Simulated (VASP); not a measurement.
# Na (Im-3m) in VASP: single point with PBE

Aim: the single point of Na with PBE.

Program: VASP 6.6.1. These are calculated values, not measurements. Logs are shortened: lines on timing, memory, paths and dates and some standing lists are left out, and cuts for length are marked.

**1. The cell of the first run**

The structure is cubic, space group Im-3m (No. 229). The conventional cell has a = 4.197 Å, b = 4.197 Å, c = 4.197 Å, α = 90.00°, β = 90.00°, γ = 90.00°. Within 4.8 Å of Na (site symmetry m-3m) lie 14 Na at 3.63 to 4.20 Å.

**2. Single point, PBE**

Input file POSCAR:

```
Na
1.0
   -2.0982564049      2.0982564049      2.0982564049
    2.0982564049     -2.0982564049      2.0982564049
    2.0982564049      2.0982564049     -2.0982564049
Na
1
Direct
    0.0000000000      0.0000000000      0.0000000000
```

Input file INCAR.step1:

```
PREC     = Accurate       # precision mode
ENCUT    = 400            # plane-wave cutoff, eV
EDIFF    = 1E-6           # SCF threshold, eV
ISMEAR   = 0              # smearing method
SIGMA    = 0.1            # smearing width, eV
LREAL    = F              # projectors in reciprocal space
LASPH    = T              # aspherical terms in the spheres
NELM     = 120            # most SCF steps
ALGO     = Normal         # electronic algorithm
ISIF     = 2              # what is computed and relaxed
LWAVE    = F              # write WAVECAR
LCHARG   = T              # write CHGCAR
GGA      = PE             # functional
NBANDS   = 10             # bands
GGA_COMPAT= F            
NEDOS    = 2001           # points of the DOS
LORBIT   = 11             # projections on sites
```

Input file KPOINTS.step1:

```
regular mesh
0
Gamma
  14 14 14
```

Input file INCAR.step2:

```
PREC     = Accurate       # precision mode
ENCUT    = 400            # plane-wave cutoff, eV
EDIFF    = 1E-6           # SCF threshold, eV
ISMEAR   = -5             # smearing method
SIGMA    = 0.1            # smearing width, eV
LREAL    = F              # projectors in reciprocal space
LASPH    = T              # aspherical terms in the spheres
NELM     = 120            # most SCF steps
ALGO     = Normal         # electronic algorithm
ISIF     = 2              # what is computed and relaxed
LWAVE    = F              # write WAVECAR
LCHARG   = F              # write CHGCAR
GGA      = PE             # functional
LORBIT   = 11             # projections on sites
NEDOS    = 1001           # points of the DOS
ICHARG   = 11             # starting density
GGA_COMPAT= F
```

Input file KPOINTS.step2:

```
regular mesh
0
Gamma
  21 21 21
```

Potentials or basis: VASP PAW PBE potentials, release 64 (Na_pv).

Launch:

```console
$ cat potpaw_PBE.64/Na_pv/POTCAR > POTCAR
$ cp INCAR.step1 INCAR
$ cp KPOINTS.step1 KPOINTS
$ mpirun -np 1 vasp_std > vasp.out
$ cp INCAR.step2 INCAR
$ cp KPOINTS.step2 KPOINTS
$ mpirun -np 1 vasp_std > vasp.out
```

OUTCAR:

```text
PREC = Accurate
   ENCUT = 400
   EDIFF = 1E-6
   ISMEAR = -5
   LREAL = F
   LASPH = T
   NELM = 120
   ISIF = 2
   GGA = PE
   LORBIT = 11
   ICHARG = 11

 ion  position               nearest neighbor table
   1  0.000  0.000  0.000-

  LATTYP: Found a body centered cubic cell.
 ALAT       =     4.1965128098

  Lattice vectors:

 A1 = (  -2.0982564049,   2.0982564049,   2.0982564049)
 A2 = (   2.0982564049,  -2.0982564049,   2.0982564049)
 A3 = (   2.0982564049,   2.0982564049,  -2.0982564049)

Analysis of symmetry for initial positions (statically):
=====================================================================
 Subroutine PRICEL returns:
 Original cell was already a primitive cell.

 Routine SETGRP: Setting up the symmetry group for a
 body centered cubic supercell.

 Subroutine GETGRP returns: Found 48 space group operations
 (whereof 48 operations were pure point group operations)
 out of a pool of 48 trial point group operations.

The static configuration has the point symmetry O_h .

Analysis of symmetry for dynamics (positions and initial velocities):
=====================================================================
 Subroutine PRICEL returns:
 Original cell was already a primitive cell.

 Routine SETGRP: Setting up the symmetry group for a
 body centered cubic supercell.

 Subroutine GETGRP returns: Found 48 space group operations
 (whereof 48 operations were pure point group operations)
 out of a pool of 48 trial point group operations.

The dynamic configuration has the point symmetry O_h .

 Subroutine INISYM returns: Found 48 space group operations
 (whereof 48 operations are pure point group operations),
 and found     1 'primitive' translations

----------------------------------------------------------------------------------------

                                     Primitive cell

  volume of cell :      36.9518

  direct lattice vectors                    reciprocal lattice vectors
    -2.098256405  2.098256405  2.098256405     0.000000000  0.238293089  0.238293089
     2.098256405 -2.098256405  2.098256405     0.238293089  0.000000000  0.238293089
     2.098256405  2.098256405 -2.098256405     0.238293089  0.238293089  0.000000000

  length of vectors
     3.634286701  3.634286701  3.634286701     0.336997318  0.336997318  0.336997318

  position of ions in fractional coordinates (direct lattice)
     0.000000000  0.000000000  0.000000000

  ion indices of the primitive-cell ions
   primitive index   ion index
                 1           1

----------------------------------------------------------------------------------------

 KPOINTS: regular mesh

Automatic generation of k-mesh.
 Grid dimensions read from file:
 generate k-points for:   21   21   21

 Generating k-lattice:

  Cartesian coordinates                     Fractional coordinates (reciprocal lattice)
     0.000000000  0.011347290  0.011347290     0.047619048  0.000000000  0.000000000
     0.011347290  0.000000000  0.011347290     0.000000000  0.047619048  0.000000000
     0.011347290  0.011347290  0.000000000     0.000000000  0.000000000  0.047619048

  Length of vectors
     0.016047491  0.016047491  0.016047491

  Shift w.r.t. Gamma in fractional coordinates (k-lattice)
     0.000000000  0.000000000  0.000000000

 TETIRR: Found  10986 inequivalent tetrahedra from    55566

 Subroutine IBZKPT returns following result:
 ===========================================

 Found    286 irreducible k-points:

 Following reciprocal coordinates:
            Coordinates               Weight
  0.000000  0.000000  0.000000      1.000000
  0.047619  0.000000  0.000000     12.000000
  0.095238  0.000000  0.000000     12.000000
  0.142857  0.000000  0.000000     12.000000
  0.190476  0.000000  0.000000     12.000000
  0.238095  0.000000  0.000000     12.000000
[... 16 lines left out ...]
  0.142857  0.095238  0.000000     48.000000
  0.190476  0.095238  0.000000     48.000000
 [... further k-points ...]
   k-points           NKPTS =    286   k-points in BZ     NKDIM =    286   number of bands    NBANDS=      7
   number of dos      NEDOS =   1001   number of ions     NIONS =      1
   total plane-waves  NPLWV =  13824
   dimension x,y,z NGX =    24 NGY =   24 NGZ =   24
   dimension x,y,z NGXF=    48 NGYF=   48 NGZF=   48
   ions per type =               1
   NGX,Y,Z   is equivalent  to a cutoff of  10.98, 10.98, 10.98 a.u.
   NGXF,Y,Z  is equivalent  to a cutoff of  21.96, 21.96, 21.96 a.u.
 SYSTEM =  unknown system
   PREC   = accura    normal or accurate (medium, high low for compatibility)
   ISTART =      0    job   : 0-new  1-cont  2-samecut
   ICHARG =     11    charge: 1-file 2-atom 10-const
   ISPIN  =      1    spin polarized calculation?
   LNONCOLLINEAR =      F non collinear calculations
   LSORBIT =      F    spin-orbit coupling
   LASPH  =      T    aspherical Exc in radial PAW
   ENCUT  =  400.0 eV  29.40 Ry    5.42 a.u.   5.93  5.93  5.93*2*pi/ulx,y,z
   NELM   =    120;   NELMIN=  2; NELMDL=  0     # of ELM steps
   EDIFF  = 0.1E-05   stopping-criterion for ELM
   LREAL  =      F    real-space projection
   EDIFFG = 0.1E-04   stopping-criterion for IOM
   NSW    =      0    number of steps for IOM
   IBRION =     -1    ionic relax: 0-MD 1-quasi-New 2-CG
   NFREE  =      0    steps in history (QN), initial steepest desc. (CG)
   ISIF   =      2    stress and relaxation
   ISYM   =      2    0-nonsym 1-usesym 2-fastsym
   POTIM  = 0.5000    time-step for ionic-motion
   TEBEG  =    0.0;   TEEND  =   0.0 temperature during run
   PSTRESS=    0.0 pullay stress
   NELECT =       7.0000    total number of electrons
   NUPDOWN=      -1.0000    fix difference up-down
   EMIN   =  10.00;   EMAX   =-10.00  energy-range for DOS
   EFERMI =   0.00;   METHOD = LEGACY
   ISMEAR =    -5;   SIGMA  =   0.10  broadening in eV -4-tet -1-fermi 0-gaus
   EFERMI_NEDOS =   21; number of points for ismear=-14 and -15
   IALGO  =     38    algorithm
   IMIX   =      4    mixing-type and parameters
     AMIX     =   0.40;   BMIX     =  1.00
     AMIX_MAG =   1.60;   BMIX_MAG =  1.00
  volume/ion in A,a.u.               =      36.95       249.36
  Fermi-wavevector in a.u.,A,eV,Ry     =   0.940219  1.776756 12.027707  0.884011
  Thomas-Fermi vector in A             =   2.067609
   LORBIT       =     11    0 simple, 1 ext, 2 COOP (PROOUT), +10 PAW based schemes
   GGA     = PE    functional components
   LHFCALC =     F    Hartree Fock is set to
   AEXX    =    0.0000 exact exchange contribution
   IVDW    =     0    specifies the selected vdW correction
   LEPSILON=     F    determine dielectric tensor
   LRPA    =     F    only Hartree local field effects (RPA)
 non-spin polarized calculation
 Fermi weights with tetrahedron method with Bloechl corrections
  energy-cutoff  :      400.00
  volume of cell :       36.95
 maximum number of plane-waves:       685

 number of electron       6.9999994 magnetization

 Free energy of the ion-electron system (eV)
  ---------------------------------------------------
  ext. energy  EPLUGINS =         0.00000000
  ---------------------------------------------------
  free energy    TOTEN  =        -1.31100787 eV

  energy without entropy =       -1.31100787  energy(sigma->0) =       -1.31100787

 E-fermi :   0.3585     XC(G=0):  -6.5119

 val. band max:        0.3105102407   @ k =   0.3810   0.0952   0.0000
 cond. band min:       0.3482859866   @ k =  -0.4286   0.4286   0.0952
 fundamental gap:      0.0377757459
 Fermi energy:         0.3585251990

 k-point     1 :       0.0000    0.0000    0.0000
  band No.  band energies     occupation
      1     -24.5579      2.00000
      2     -24.5579      2.00000
      3     -24.5579      2.00000
      4      -2.9483      2.00000
      5      12.0895      0.00000
      6      12.0895      0.00000
      7      12.0895      0.00000

 k-point     2 :       0.0476    0.0000    0.0000
  band No.  band energies     occupation
      1     -24.5586      2.00000
      2     -24.5581      2.00000
      3     -24.5579      2.00000
      4      -2.9082      2.00000
      5      11.4819      0.00000
      6      11.7822      0.00000
      7      11.9146      0.00000

 k-point     3 :       0.0952    0.0000    0.0000
  band No.  band energies     occupation
      1     -24.5609      2.00000
      2     -24.5589      2.00000
      3     -24.5578      2.00000
      4      -2.7881      2.00000
      5      10.2742      0.00000
      6      11.2222      0.00000
      7      11.5394      0.00000

 k-point     4 :       0.1429    0.0000    0.0000
  band No.  band energies     occupation
      1     -24.5645      2.00000
      2     -24.5600      2.00000
      3     -24.5576      2.00000
      4      -2.5886      2.00000
      5       9.0226      0.00000
      6      10.6586      0.00000
      7      11.1277      0.00000

 k-point     5 :       0.1905    0.0000    0.0000
  band No.  band energies     occupation
      1     -24.5692      2.00000
      2     -24.5615      2.00000
      3     -24.5576      2.00000
      4      -2.3106      2.00000
      5       7.8075      0.00000
      6      10.1459      0.00000
      7      10.7394      0.00000

 k-point     6 :       0.2381    0.0000    0.0000
  band No.  band energies     occupation
      1     -24.5747      2.00000
      2     -24.5634      2.00000
      3     -24.5577      2.00000
      4      -1.9554      2.00000
      5       6.6448      0.00000
      6       9.6989      0.00000
      7      10.3965      0.00000

 k-point     7 :       0.2857    0.0000    0.0000
  band No.  band energies     occupation
      1     -24.5800      2.00000
      2     -24.5652      2.00000
      3     -24.5577      2.00000
      4      -1.5245      2.00000
      5       5.5402      0.00000
      6       9.3230      0.00000
      7      10.1072      0.00000
[... 121 lines left out ...]
 k-point    20 :       0.4286    0.0476    0.0000
  band No.  band energies     occupation
      1     -24.5929      2.00000
      2     -24.5698      2.00000
      3     -24.5580      2.00000
      4       0.5666      0.21280
      5       2.2091      0.00000
      6       8.0941      0.00000
      7       9.3473      0.00000

 k-point    21 :       0.4762    0.0476    0.0000
  band No.  band energies     occupation
      1     -24.5938      2.00000
      2     -24.5701      2.00000
      3     -24.5580      2.00000
      4       1.1217     -0.00745
      5       1.5870      0.00000
      6       8.0574      0.00000
      7       9.3154      0.00000

 k-point    22 :       0.0952    0.0952    0.0000
  band No.  band energies     occupation
      1     -24.5666      2.00000
      2     -24.5600      2.00000
      3     -24.5585      2.00000
      4      -2.4693      2.00000
      5       8.8910      0.00000
      6       9.3739      0.00000
      7      10.8254      0.00000

 k-point    23 :       0.1429    0.0952    0.0000
  band No.  band energies     occupation
      1     -24.5710      2.00000
      2     -24.5614      2.00000
      3     -24.5587      2.00000
      4      -2.1919      2.00000
      5       7.8346      0.00000
      6       8.7450      0.00000
      7      10.4032      0.00000

 k-point    24 :       0.1905    0.0952    0.0000
  band No.  band energies     occupation
      1     -24.5758      2.00000
      2     -24.5633      2.00000
      3     -24.5588      2.00000
      4      -1.8375      2.00000
      5       6.7137      0.00000
      6       8.2879      0.00000
      7      10.0229      0.00000

 [... further k-points ...]

------------------------ aborting loop because EDIFF is reached ----------------------------------------

  FORCE on cell =-STRESS in cart. coord.  units (eV):
  Direction    XX          YY          ZZ          XY          YZ          ZX
  --------------------------------------------------------------------------------------
  -------------------------------------------------------------------------------------
  Total       -0.0419279     -0.0419279     -0.0419279      0.0000000     -0.0000000      0.0000000
  in kB       -1.8179358     -1.8179358     -1.8179358      0.0000000     -0.0000000      0.0000000
  external PRESSURE =      -1.8179358 kB  Pullay stress =       0.0000000 kB

 VOLUME and BASIS-vectors are now :
 -----------------------------------------------------------------------------
  energy-cutoff  :      400.00
  volume of cell :       36.95
      direct lattice vectors                 reciprocal lattice vectors
    -2.098256405  2.098256405  2.098256405     0.000000000  0.238293089  0.238293089
     2.098256405 -2.098256405  2.098256405     0.238293089  0.000000000  0.238293089
     2.098256405  2.098256405 -2.098256405     0.238293089  0.238293089  0.000000000

 POSITION                                       TOTAL-FORCE (eV/Angst)
 -----------------------------------------------------------------------------------
      0.00000      0.00000      0.00000         0.000000      0.000000      0.000000
 -----------------------------------------------------------------------------------
    total drift:                                0.000000     -0.000000      0.000000

  FREE ENERGIE OF THE ION-ELECTRON SYSTEM (eV)
  ---------------------------------------------------
  free  energy   TOTEN  =        -1.3110078735 eV

  energy  without entropy=       -1.3110078735  energy(sigma->0) =       -1.31100787

 total charge

# of ion       s       p       d       tot
------------------------------------------
    1        0.098   5.964   0.000   6.062
```

Wall time 45 s (1 thread of Intel Xeon 8259CL, shared host); peak memory 0.17 GiB.

Results:

* Valence electrons inside the program's atomic spheres: Na 6.06

Levels at points of the mesh, in eV from the Fermi level:
```csv
k point,band 1,band 2,band 3,band 4,band 5,band 6,band 7
"(0.00, 0.00, 0.00)",-24.92,-24.92,-24.92,-3.31,11.73,11.73,11.73
```
